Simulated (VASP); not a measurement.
Set up this calculation in VASP 6.6.1, as the native input.

```yaml
Task: single point
Functional: PBEsol
Potentials_or_basis: VASP PAW PBE potentials, release 64 (B, N, H)
Cutoff: 520 eV
k_mesh: 2 × 2 × 1
Occupations: fermi-dirac, width 0.05 eV
Spin: collinear spin
Starting_moments: "[0.0, 0.0, 0.0, 0.0, 0.0, 0.0, 0.0, 0.0, 0.0, 0.08, 0.0, 0.0, 0.0, 0.0, 0.0, 0.08, 0.0, 0.08, 0.23] μB"
Dipole_correction: no
Further_INCAR_settings: ALGO = Normal; EDIFF = 1e-06; NBANDS = 56; NELMDL = -8
```

The structure of B9HN9 lies in POSCAR:

```
B9HN9
1.0
    7.5300000000      0.0000000000      0.0000000000
   -3.7650000000      6.5211710000      0.0000000000
    0.0000000000      0.0000000000     12.0000000000
B N H
9 9 1
Direct
    0.0095966606      0.0101362163      0.0989750000
    0.0135216190      0.3308148184      0.0658333333
   -0.0198506674      0.6576426228      0.0858833333
    0.3276068563     -0.0142152383      0.0913000000
    0.3318283470      0.3265517803      0.0707916667
    0.3293615651      0.6682848832      0.0871333333
    0.6694370319      0.0052751262      0.0915416667
    0.6554883282      0.3258770549      0.0703583333
    0.6661677296      0.6780990715      0.0709500000
    0.2360351409      0.1043677585      0.0854416667
    0.2288372320      0.4480330297      0.0834166667
    0.2020529314      0.7609982931      0.0926333333
    0.5501878860      0.1047051212      0.0670333333
    0.5592579135      0.4516366769      0.0688166667
    0.5512157308      0.7816080885      0.0840166667
    0.8988962475      0.1188283515      0.0908333333
    0.8783050593      0.4426658954      0.0649000000
    0.8939632416      0.7872359121      0.0909000000
    0.1191250858     -0.0178188856      0.2508333333
```

These files were run (other wordings do the same):

INCAR

```
SYSTEM = B9HN9
PREC     = Accurate       ! precision mode
ENCUT    = 520            ! plane-wave cutoff, eV
EDIFF    = 1E-6           ! SCF threshold, eV
ISMEAR   = -1             ! smearing method
SIGMA    = 0.05           ! smearing width, eV
LREAL    = .FALSE.        ! projectors in reciprocal space
LASPH    = .TRUE.         ! aspherical terms in the spheres
NELM     = 200            ! most SCF steps
ALGO     = Normal         ! electronic algorithm
ISIF     = 2              ! what is computed and relaxed
LWAVE    = .FALSE.        ! write WAVECAR
LCHARG   = .FALSE.        ! write CHGCAR
ISPIN    = 2              ! spin polarisation
MAGMOM   = 0 0 0 0 0 0 0 0 0 0.08 0 0 0 0 0 0.08 0 0.08 0.23 ! initial moments
LORBIT   = 11             ! projections on sites
GGA      = PS             ! functional
NBANDS   = 56             ! bands
GGA_COMPAT= .FALSE.      
NELMDL   = -8
```

KPOINTS

```
Automatic mesh
0
G
  2 2 1
  0 0 0
```

Potentials or basis: VASP PAW PBE potentials, release 64 (B, N, H).

Run with:

```sh
$ cat potpaw_PBE.64/B/POTCAR potpaw_PBE.64/N/POTCAR potpaw_PBE.64/H/POTCAR > POTCAR
$ mpirun -np 1 vasp_std > vasp.out
```

Results of the run:

| Quantity | Value |
| --- | --- |
| Largest force | 5.246 eV/Å |
| Band gap on the k mesh | 2.50 eV (least direct gap 2.51 eV) |
| Net moment | 1.00 μB per cell |
| Site moments | B -0.01, -0.00, +0.00, +0.01 (each value once); N +0.07, +0.00, +0.01, +0.03 (each value once); H +0.34 μB |
| Valence electrons inside the program's atomic spheres | B 2.12, 2.09, 2.22, 2.19, 2.08, 2.17, 2.16 (each value once); N 4.01, 3.99, 3.97, 3.96, 4.00, 3.93, 3.98 (each value once); H 0.39 |

Caveat: the k points lie up to 0.48 Å⁻¹ apart; there is no dipole correction, which matters where the two faces differ; the PAW data sets were made with another functional, which shifts forces and pressure a little.

Run time: 16 min on 1 thread of Oxide Virtual Turin-like Processor, on a shared host, peak memory 0.88 GiB.
